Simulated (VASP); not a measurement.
K3Ge:

```
Ge K
1.0
     0.00000    4.31101    4.31101
     4.31101    0.00000    4.31101
     4.31101    4.31101    0.00000
Ge K
1 3
Cartesian
  0.0000 0.0000 0.0000
  4.3110 4.3110 4.3110
  6.4665 6.4665 6.4665
  2.1555 2.1555 2.1555
```

* Program: VASP 6.6.1
* Task: relaxation of cell and atoms
* Functional: PBEsol
* Potentials or basis: VASP PAW PBE potentials, release 64 (Ge_d, K_sv)
* Cutoff: 600 eV
* k mesh: 6 × 6 × 6
* Occupations: fermi-dirac, width 0.05 eV
* Spin: no spin polarisation

At the start: pressure -0.6 GPa; volume 40.06 Å³/atom.

Problem. Where does the relaxation end?

Solution. Over 4 steps the energy falls by 4.6 meV/atom and the volume is 37.57 Å³/atom (-6.2 %); space group Fm-3m (No. 225, to 0.1 Å) before and after.

Step by step:
```tsv
step	energy change (eV)	largest force (eV/Å)	pressure (GPa)	volume (Å³)
1	0.0000	0.0000	-0.55	160.24
2	-0.0094	0.0000	-0.39	157.06
3	-0.0178	0.0000	-0.09	151.72
4	-0.0182	0.0000	-0.01	150.30
```

Final structure:
```xyz
4
Lattice="0.0000 4.2199 4.2199 4.2199 0.0000 4.2199 4.2199 4.2199 0.0000" Properties=species:S:1:pos:R:3 pbc="T T T"
Ge    4.2199    0.0000    4.2199
K     4.2199    4.2199    4.2199
K     6.3299    6.3299    6.3299
K     2.1100    2.1100    2.1100
```

Caveat: the PAW data sets were made with another functional, which shifts forces and pressure a little.

Time and hardware: the PBEsol cell relaxation behind this (4 atoms in its input) took 3.3 min (wall time) on one MPI rank of AMD EPYC 9R45 (Zen 5). Command: `mpirun -np 1 vasp_std > vasp.out`. The host was shared with other jobs, which can slow a run.
